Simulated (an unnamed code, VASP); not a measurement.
**Br: VASP beside the unnamed code**

```xyz
3
Lattice="5.9247 0.0000 0.0000 -2.9623 5.1309 0.0000 0.0000 0.0000 3.6321" Properties=species:S:1:pos:R:3 pbc="T T T"
Br    0.0000    0.0000    0.0000
Br    0.0000    3.4206    1.8160
Br    2.9623    1.7103    1.8160
```

Alike in both runs: task relaxation of cell and atoms; functional PBE; k mesh 9 × 9 × 12; occupations gaussian, width 0.1 eV; no spin polarisation.

```csv
,VASP,unnamed code
version,VASP 6.6.1,unnamed code
potentials or method,"VASP PAW PBE potentials, release 64 (Br)","scalar-relativistic, plane waves, PAW"
plane-wave cutoff (eV),600,420
valence electrons in the cell,21,21
```

The unnamed code gave:

- gap on the k mesh at the Fermi level, each at its own relaxed structure (eV): none
- relaxed volume (Å³/atom): 41.83
- relaxed length of the cell vector where the two differ most in proportion (Å): 7.532

Question: What did VASP give for the same quantities?

Answer: gap on the k mesh at the Fermi level, each at its own relaxed structure (eV): none; relaxed volume (Å³/atom): 41.30; relaxed length of the cell vector where the two differ most in proportion (Å): 7.483.

A gap of «none» marks a metal or a gap that the smearing closes.
